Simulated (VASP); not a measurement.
# Ga2O3 (R-3c) in VASP: G0W0 quasiparticle levels with PBE

Aim: the G0W0 quasiparticle levels of Ga2O3 with PBE.

Program: VASP 6.6.1. These are calculated values, not measurements. Logs are shortened: lines on timing, memory, paths and dates and some standing lists are left out, and cuts for length are marked.

**1. The cell of the first run**

The structure is trigonal, space group R-3c (No. 167). Conventional cell: a = 4.985 Å, b = 4.985 Å, c = 13.442 Å, α = 90.00°, β = 90.00°, γ = 120.00°. Ga (site symmetry 3) has 6 O at 1.93 to 2.07 Å within 2.6 Å. O (site symmetry 2) has 4 Ga at 1.93 to 2.07 Å and 12 O at 2.62 to 3.01 Å within 3.1 Å.

**2. G0W0 quasiparticle levels, PBE**

POSCAR

```
Ga2O3
1.0
    2.4922622641      1.4389082890      4.4806364994
   -2.4922622641      1.4389082890      4.4806364994
    0.0000000000     -2.8778165781      4.4806364994
Ga O
4 6
Direct
    0.3554263352      0.3554263352      0.3554263352
    0.1445736648      0.1445736648      0.1445736648
    0.6445736648      0.6445736648      0.6445736648
    0.8554263352      0.8554263352      0.8554263352
    0.5536335029      0.9463664971      0.2500000000
    0.2500000000      0.5536335029      0.9463664971
    0.9463664971      0.2500000000      0.5536335029
    0.4463664971      0.0536335029      0.7500000000
    0.7500000000      0.4463664971      0.0536335029
    0.0536335029      0.7500000000      0.4463664971
```

INCAR.step1

```
SYSTEM = Ga2O3
PREC = Accurate
ENCUT = 500
EDIFF = 1E-8
ISMEAR = 0
SIGMA = 0.01
LREAL = .FALSE.
LASPH = .TRUE.
NELM = 100
ALGO = Normal
LWAVE = .TRUE.
LCHARG = .FALSE.
GGA = PE
```

INCAR.step2

```
SYSTEM = Ga2O3
PREC = Accurate
ENCUT = 500
EDIFF = 1E-8
ISMEAR = 0
SIGMA = 0.01
LREAL = .FALSE.
LASPH = .TRUE.
NELM = 1
ALGO = Exact
LWAVE = .TRUE.
LCHARG = .FALSE.
GGA = PE
NBANDS = 331
LOPTICS = .TRUE.
ISTART = 1
```

INCAR.step3

```
SYSTEM = Ga2O3
PREC = Accurate
ENCUT = 500
EDIFF = 1E-8
ISMEAR = 0
SIGMA = 0.01
LREAL = .FALSE.
LASPH = .TRUE.
ALGO = EVGW0
LWAVE = .FALSE.
LCHARG = .FALSE.
GGA = PE
NELMGW = 1
NBANDS = 331
ENCUTGW = 120.0
NOMEGA = 96
PRECFOCK = Fast
ISTART = 1
NBANDSGW = 52
OMEGAMAX = 20
```

KPOINTS

```
Automatic mesh
0
G
  4 4 4
  0 0 0
```

Potentials or basis: VASP PAW PBE potentials, release 64 (Ga_d_GW, O_GW).

On the command line:

```bash
$ cat potpaw_PBE.64/Ga_d_GW/POTCAR potpaw_PBE.64/O_GW/POTCAR > POTCAR
$ cp INCAR.step1 INCAR
$ mpirun -np 1 vasp_std > vasp.out
$ cp INCAR.step2 INCAR
$ mpirun -np 1 vasp_std > vasp.out
$ cp INCAR.step3 INCAR
$ mpirun -np 1 vasp_std > vasp.out
```

OUTCAR:

```text
SYSTEM = Ga2O3
   PREC = Accurate
   ENCUT = 500
   EDIFF = 1E-8
   ISMEAR = 0
   LREAL = .FALSE.
   LASPH = .TRUE.
   GGA = PE
   NELMGW = 1
   ENCUTGW = 120.0
   PRECFOCK = Fast
   ISTART = 1

 ion  position               nearest neighbor table
   1  0.355  0.355  0.355-   9 1.93   8 1.93  10 1.93   7 2.07   6 2.07   5 2.07   2 2.83
   2  0.145  0.145  0.145-  10 1.93   8 1.93   9 1.93   6 2.07   7 2.07   5 2.07   1 2.83
   3  0.645  0.645  0.645-   6 1.93   5 1.93   7 1.93  10 2.07   9 2.07   8 2.07   4 2.83
   4  0.855  0.855  0.855-   7 1.93   5 1.93   6 1.93   9 2.07  10 2.07   8 2.07   3 2.83
   5  0.554  0.946  0.250-   3 1.93   4 1.93   1 2.07   2 2.07
   6  0.250  0.554  0.946-   3 1.93   4 1.93   2 2.07   1 2.07
   7  0.946  0.250  0.554-   4 1.93   3 1.93   1 2.07   2 2.07
   8  0.446  0.054  0.750-   1 1.93   2 1.93   3 2.07   4 2.07
   9  0.750  0.446  0.054-   1 1.93   2 1.93   4 2.07   3 2.07
  10  0.054  0.750  0.446-   2 1.93   1 1.93   3 2.07   4 2.07

  LATTYP: Found a trigonal (rhomboedric) cell.
 ALAT       =     5.3252165869
 COS(alpha) =     0.5619305908

  Lattice vectors:

 A1 = (   2.4922622641,   1.4389082890,   4.4806364994)
 A2 = (  -2.4922622641,   1.4389082890,   4.4806364994)
 A3 = (   0.0000000000,  -2.8778165781,   4.4806364994)

Analysis of symmetry for initial positions (statically):
=====================================================================
 Subroutine PRICEL returns:
 Original cell was already a primitive cell.

 Routine SETGRP: Setting up the symmetry group for a
 trigonal (rhombohedral) supercell.

 Subroutine GETGRP returns: Found 12 space group operations
 (whereof  6 operations were pure point group operations)
 out of a pool of 12 trial point group operations.

The static configuration has the point symmetry S_6 .
 The point group associated with its full space group is D_3d.

Analysis of symmetry for dynamics (positions and initial velocities):
=====================================================================
 Subroutine PRICEL returns:
 Original cell was already a primitive cell.

 Routine SETGRP: Setting up the symmetry group for a
 trigonal (rhombohedral) supercell.

 Subroutine GETGRP returns: Found 12 space group operations
 (whereof  6 operations were pure point group operations)
 out of a pool of 12 trial point group operations.

The dynamic configuration has the point symmetry S_6 .
 The point group associated with its full space group is D_3d.

 Subroutine INISYM returns: Found 12 space group operations
 (whereof  6 operations are pure point group operations),
 and found     1 'primitive' translations

----------------------------------------------------------------------------------------

                                     Primitive cell

  volume of cell :      96.4091

  direct lattice vectors                    reciprocal lattice vectors
     2.492262264  1.438908289  4.480636499     0.200620941  0.115828554  0.074394192
    -2.492262264  1.438908289  4.480636499    -0.200620941  0.115828554  0.074394192
     0.000000000 -2.877816578  4.480636499     0.000000000 -0.231657108  0.074394192

  length of vectors
     5.325216587  5.325216587  5.325216587     0.243309498  0.243309498  0.243309498

  position of ions in fractional coordinates (direct lattice)
     0.355426335  0.355426335  0.355426335
     0.144573665  0.144573665  0.144573665
     0.644573665  0.644573665  0.644573665
     0.855426335  0.855426335  0.855426335
     0.553633503  0.946366497  0.250000000
     0.250000000  0.553633503  0.946366497
     0.946366497  0.250000000  0.553633503
     0.446366497  0.053633503  0.750000000
     0.750000000  0.446366497  0.053633503
     0.053633503  0.750000000  0.446366497

  ion indices of the primitive-cell ions
   primitive index   ion index
                 1           1
                 2           2
                 3           3
                 4           4
                 5           5
                 6           6
                 7           7
                 8           8
                 9           9
                10          10

----------------------------------------------------------------------------------------

 KPOINTS: Automatic mesh

Automatic generation of k-mesh.
 Grid dimensions read from file:
 generate k-points for:    4    4    4

 Generating k-lattice:

  Cartesian coordinates                     Fractional coordinates (reciprocal lattice)
     0.050155235  0.028957139  0.018598548     0.250000000 -0.000000000  0.000000000
    -0.050155235  0.028957139  0.018598548    -0.000000000  0.250000000  0.000000000
     0.000000000 -0.057914277  0.018598548     0.000000000  0.000000000  0.250000000

  Length of vectors
     0.060827374  0.060827374  0.060827374

  Shift w.r.t. Gamma in fractional coordinates (k-lattice)
     0.000000000  0.000000000  0.000000000

 Subroutine IBZKPT returns following result:
 ===========================================

 Found     13 irreducible k-points:

 Following reciprocal coordinates:
            Coordinates               Weight
  0.000000  0.000000  0.000000      1.000000
  0.250000  0.000000  0.000000      6.000000
  0.500000  0.000000  0.000000      3.000000
  0.250000  0.250000  0.000000      6.000000
  0.500000  0.250000  0.000000     12.000000
 -0.250000  0.250000  0.000000      6.000000
  0.500000  0.500000  0.000000      3.000000
  0.250000  0.250000  0.250000      2.000000
  0.500000  0.250000  0.250000      6.000000
 -0.250000  0.250000  0.250000      6.000000
  0.500000  0.500000  0.250000      6.000000
 -0.250000  0.500000  0.250000      6.000000
  0.500000  0.500000  0.500000      1.000000
   k-points           NKPTS =     13   k-points in BZ     NKDIM =     64   number of bands    NBANDS=    331
   number of dos      NEDOS =    301   number of ions     NIONS =     10
   total plane-waves  NPLWV =  64000
   dimension x,y,z NGX =    40 NGY =   40 NGZ =   40
   dimension x,y,z NGXF=    80 NGYF=   80 NGZF=   80
   ions per type =               4   6
   NGX,Y,Z   is equivalent  to a cutoff of  12.49, 12.49, 12.49 a.u.
   NGXF,Y,Z  is equivalent  to a cutoff of  24.97, 24.97, 24.97 a.u.
 SYSTEM =  Ga2O3
   PREC   = accura    normal or accurate (medium, high low for compatibility)
   ISTART =      1    job   : 0-new  1-cont  2-samecut
   ICHARG =      0    charge: 1-file 2-atom 10-const
   ISPIN  =      1    spin polarized calculation?
   LNONCOLLINEAR =      F non collinear calculations
   LSORBIT =      F    spin-orbit coupling
   LASPH  =      T    aspherical Exc in radial PAW
   ENCUT  =  500.0 eV  36.75 Ry    6.06 a.u.   9.71  9.71  9.71*2*pi/ulx,y,z
   NELM   =     60;   NELMIN=  2; NELMDL=  0     # of ELM steps
   EDIFF  = 0.1E-07   stopping-criterion for ELM
   LREAL  =      F    real-space projection
   EDIFFG = 0.1E-06   stopping-criterion for IOM
   NSW    =      0    number of steps for IOM
   IBRION =     -1    ionic relax: 0-MD 1-quasi-New 2-CG
   NFREE  =      0    steps in history (QN), initial steepest desc. (CG)
   ISIF   =      0    stress and relaxation
   ISYM   =      3    0-nonsym 1-usesym 2-fastsym
   POTIM  = 0.5000    time-step for ionic-motion
   TEBEG  =    0.0;   TEEND  =   0.0 temperature during run
   PSTRESS=    0.0 pullay stress
   NELECT =      88.0000    total number of electrons
   NUPDOWN=      -1.0000    fix difference up-down
   EMIN   =  10.00;   EMAX   =-10.00  energy-range for DOS
   EFERMI =   0.00;   METHOD = LEGACY
   ISMEAR =     0;   SIGMA  =   0.01  broadening in eV -4-tet -1-fermi 0-gaus
   EFERMI_NEDOS =   21; number of points for ismear=-14 and -15
   IALGO  =     38    algorithm
   IMIX   =      4    mixing-type and parameters
     AMIX     =   0.40;   BMIX     =  1.00
     AMIX_MAG =   1.60;   BMIX_MAG =  1.00
  volume/ion in A,a.u.               =       9.64        65.06
  Fermi-wavevector in a.u.,A,eV,Ry     =   1.588046  3.000972 34.312404  2.521891
  Thomas-Fermi vector in A             =   2.687110
   LORBIT       =      0    0 simple, 1 ext, 2 COOP (PROOUT), +10 PAW based schemes
   GGA     = PE    functional components
   LHFCALC =     T    Hartree Fock is set to
   PRECFOCK=fast      Normal, Fast or Accurate (Low or Medium for compatibility)
   ENCUT4O =  -1.0   cutoff for four orbital integrals eV
   NKREDX  =     1    reduce k-point grid by
   NKREDY  =     1    reduce k-point grid by
   NKREDZ  =     1    reduce k-point grid by
   AEXX    =    1.0000 exact exchange contribution
   HFSCREEN=    0.0000 screening length (either q_TF or 0.3 A-1)
   HFSCREENC=   0.0000 screening length for correlation (either q_TF or 0.3 A-1)
   ENCUTFOCK=  -1.0 apply spherical cutoff to Coloumb kernel
   IVDW    =     0    specifies the selected vdW correction
   LEPSILON=     F    determine dielectric tensor
   LRPA    =     F    only Hartree local field effects (RPA)
   LRPAFORCE           =     F    calculate RPA forces
   ENCUTGW             = 120.0    cutoff for response function in eV
   ENCUTGWSOFT         =  96.0    soft cutoff for Coulomb kernel in GW response function in eV
   ENCUTLF             =  -1.0    cutoff for local field effects
   NELMGW              =     1    number of iterations in solving QP/BSE equation
   NELMHF              =     1    number of iterations in the inner HF iteration
   NKREDLFX            =     1    NKREDLFY  =   1   NKREDLFZ  =   1
 non-spin polarized calculation
 Gauss-broadening in eV      SIGMA  =   0.01
  energy-cutoff  :      500.00
  volume of cell :       96.41
 maximum number of plane-waves:      2458
 NGX is ok and might be reduce to    40
   NGX = 19   NGY = 19   NGZ = 19
 maximum number of plane-waves:       314
 NGX is ok and might be reduce to    24

 QP shifts <psi_nk| G(iteration)W_0 |psi_nk>: iteration 1
 for sc-GW calculations column KS-energies equals QP-energies in previous step
 and V_xc(KS)=  KS-energies - (<T + V_ion + V_H > + <T+V_H+V_ion>^1  + <V_x>^1)

 k-point   1 :       0.0000    0.0000    0.0000
  band No.  KS-energies  QP-energies   sigma(KS)   V_xc(KS)     V^pw_x(r,r')   Z            occupation Imag(sigma)

      1     -14.6254     -16.1716     -20.0160     -17.7730     -29.5914       0.6894       2.0000       1.1080
      2     -12.6334     -14.4422     -22.4088     -19.8148     -31.8188       0.6973       2.0000       0.8082
      3     -12.6334     -14.4422     -22.4088     -19.8148     -31.8188       0.6973       2.0000       0.8082
      4     -12.5970     -14.1864     -21.7959     -19.5079     -31.1580       0.6946       2.0000       0.9190
      5     -12.5747     -14.2364     -22.0790     -19.6960     -31.4521       0.6973       2.0000       0.8825
      6     -12.5747     -14.2364     -22.0790     -19.6960     -31.4521       0.6973       2.0000       0.8825
[... 44 lines left out ...]
     51      14.6952      16.3537     -14.4504     -16.5650      -9.6129       0.7844       0.0000      -0.0787
     52      15.3916      16.4831     -11.5496     -12.9070      -6.8494       0.8040       0.0000      -0.0723

 k-point   2 :       0.2500    0.0000    0.0000
  band No.  KS-energies  QP-energies   sigma(KS)   V_xc(KS)     V^pw_x(r,r')   Z            occupation Imag(sigma)

      1     -14.3483     -15.8964     -20.2154     -17.9686     -29.7507       0.6890       2.0000       1.0858
      2     -12.9193     -14.5377     -21.6247     -19.2938     -31.0204       0.6943       2.0000       0.9344
      3     -12.6613     -14.4273     -22.2723     -19.7341     -31.6737       0.6958       2.0000       0.8303
      4     -12.6478     -14.3727     -22.1544     -19.6776     -31.5469       0.6964       2.0000       0.8536
      5     -12.5971     -14.3307     -22.2547     -19.7658     -31.6428       0.6966       2.0000       0.8432
      6     -12.5734     -14.2200     -21.9639     -19.5967     -31.3242       0.6956       2.0000       0.8851
[... 44 lines left out ...]
     51      15.3373      16.6212     -12.7303     -14.3359      -7.9250       0.7996       0.0000      -0.0765
     52      15.8689      17.1702     -12.6843     -14.3192      -7.7192       0.7959       0.0000      -0.0911
[... 558 lines left out ...]
     51      14.8926      15.9742     -11.6568     -12.9948      -7.0007       0.8083       0.0000      -0.0701
     52      14.8926      15.9742     -11.6568     -12.9948      -7.0007       0.8083       0.0000      -0.0701

 k-point  13 :       0.5000    0.5000    0.5000
  band No.  KS-energies  QP-energies   sigma(KS)   V_xc(KS)     V^pw_x(r,r')   Z            occupation Imag(sigma)

      1     -13.7397     -15.2811     -20.6457     -18.3978     -30.0986       0.6857       2.0000       1.0272
      2     -13.7397     -15.2811     -20.6457     -18.3978     -30.0986       0.6857       2.0000       1.0272
      3     -12.6066     -14.3424     -22.2401     -19.7500     -31.6301       0.6971       2.0000       0.8461
      4     -12.6066     -14.3424     -22.2401     -19.7500     -31.6301       0.6971       2.0000       0.8461
      5     -12.6066     -14.3424     -22.2401     -19.7500     -31.6301       0.6971       2.0000       0.8461
      6     -12.6066     -14.3424     -22.2401     -19.7500     -31.6301       0.6971       2.0000       0.8461
[... 44 lines left out ...]
     51      15.9829      17.1829     -12.7911     -14.2999      -7.8478       0.7953       0.0000      -0.0887
     52      15.9829      17.1829     -12.7911     -14.2999      -7.8478       0.7953       0.0000      -0.0887
```

Run time: 2 h. Hardware: 1 thread of Intel Xeon Platinum 8488C (Sapphire Rapids), shared host; peak memory 1.9 GiB.

Results:

| Property | Result |
| --- | --- |
| Quasiparticle gap | 4.63 eV |
| Least direct quasiparticle gap | 4.82 eV |
| Band gap of the starting levels on the mesh | 2.89 eV |
| Least direct gap of the starting levels on the mesh | 3.10 eV |

Caveat: the k points lie up to 0.38 Å⁻¹ apart; bands, screening cutoff and mesh are small and nothing is extrapolated, so the quasiparticle values aren't converged.
